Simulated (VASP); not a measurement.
Write the native input for VASP 6.6.1 that does the following.

```yaml
Task: relaxation of cell and atoms
Functional: PBE
Potentials_or_basis: VASP PAW PBE potentials, release 64 (Rb_sv, Os)
Cutoff: 600 eV
k_mesh: 6 × 6 × 6
Occupations: gaussian, width 0.1 eV
Spin: no spin polarisation
Dipole_correction: no
Further_INCAR_settings: ALGO = Fast; EDIFF = 1e-06; IBRION = 2; EDIFFG = -0.04; NSW = 90; ISIF = 3
```

The structure of RbOs3 lies in POSCAR:

```
RbOs3
1.0
   -2.0878725802      2.0878725802      4.6638192701
    2.0878725802     -2.0878725802      4.6638192701
    2.0878725802      2.0878725802     -4.6638192701
Rb Os
1 3
Direct
    0.0000000000      0.0000000000      0.0000000000
    0.5000000000      0.5000000000      0.0000000000
    0.2500000000      0.7500000000      0.5000000000
    0.7500000000      0.2500000000      0.5000000000
```

One way to write it, as run:

INCAR

```
SYSTEM = RbOs3
PREC = Accurate ; ENCUT = 600
EDIFF = 1E-6 ; ISMEAR = 0
SIGMA = 0.1 ; LREAL = .FALSE.
LASPH = .TRUE. ; NELM = 80
ALGO = Fast ; ISIF = 3
LWAVE = .FALSE. ; LCHARG = .FALSE.
GGA = PE ; IBRION = 2
NSW = 90 ; EDIFFG = -0.04
```

KPOINTS

```
Automatic mesh
0
G
  6 6 6
  0 0 0
```

Potentials or basis: VASP PAW PBE potentials, release 64 (Rb_sv, Os).

Launch:

```sh
$ cat potpaw_PBE.64/Rb_sv/POTCAR potpaw_PBE.64/Os/POTCAR > POTCAR
$ mpirun -np 1 vasp_std > vasp.out
```

Results of the run:

```yaml
Relaxed_volume: 17.09 Å³/atom
Relaxed_cell: a = 4.671 Å, b = 4.671 Å, c = 4.671 Å, α = 123.10°, β = 123.10°, γ = 84.71°
Space_group_after_relaxing_to_0.1_Å: I4/mmm (No. 139)
Pressure_after_relaxing: 0.1 GPa
Band_gap_on_the_k_mesh: zero (an odd number of electrons rules out a gap without spin polarisation)
```

Caveat: the volume moved by over 15 % at a fixed basis, so the end points are rough; spin-orbit coupling is left out, which moves the levels of the heavy elements.

Run time: 24 min on 1 thread of Intel(R) Xeon(R) Platinum 8488C (Sapphire Rapids), on a shared host, peak memory 0.41 GiB.
